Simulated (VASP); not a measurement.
Set up this calculation in VASP 6.6.1, as the native input.

```yaml
Task: single point
Functional: PBE
Potentials_or_basis: VASP PAW PBE potentials, release 64 (Na_pv)
Cutoff: 520 eV
k_mesh: 16 × 16 × 16
Occupations: gaussian, width 0.15 eV
Spin: no spin polarisation
Dipole_correction: no
Further_INCAR_settings: ALGO = Normal; EDIFF = 1e-07; NBANDS = 10
```

The structure of Na lies in POSCAR:

```
Na
1.0
   -2.1810250000      2.1810250000      2.0857375000
    2.1810250000     -2.1810250000      2.0857375000
    2.1810250000      2.1810250000     -2.0857375000
Na
1
Direct
    0.0000000000      0.0000000000      0.0000000000
```

This cell differs from its parent crystal: strain +0.030 along x and y, -0.015 along z.

One way to write it, as run:

INCAR

```
ALGO = Normal ; EDIFF = 1E-7
ENCUT = 520 ; GGA = PE
ISIF = 2 ; ISMEAR = 0
LASPH = T ; LCHARG = T
LELF = T ; LREAL = F
LVHAR = T ; LWAVE = F
NBANDS = 10 ; NELM = 80
PREC = Accurate ; SIGMA = 0.15
```

KPOINTS

```
k-points
0
Gamma
  16 16 16
```

Potentials or basis: VASP PAW PBE potentials, release 64 (Na_pv).

Run with:

```console
$ cat potpaw_PBE.64/Na_pv/POTCAR > POTCAR
$ mpirun -np 1 vasp_std > vasp.out
```

It gave:

- Pressure: -0.5 GPa
- Band gap on the k mesh: zero (an odd number of electrons rules out a gap without spin polarisation)

Caveat: the cell differs from its parent crystal (strain +0.030 along x and y, -0.015 along z).

Wall time 33 s on 1 thread of Intel(R) Xeon(R) 6975P-C (Granite Rapids), with other jobs on the host, peak memory 0.24 GiB.
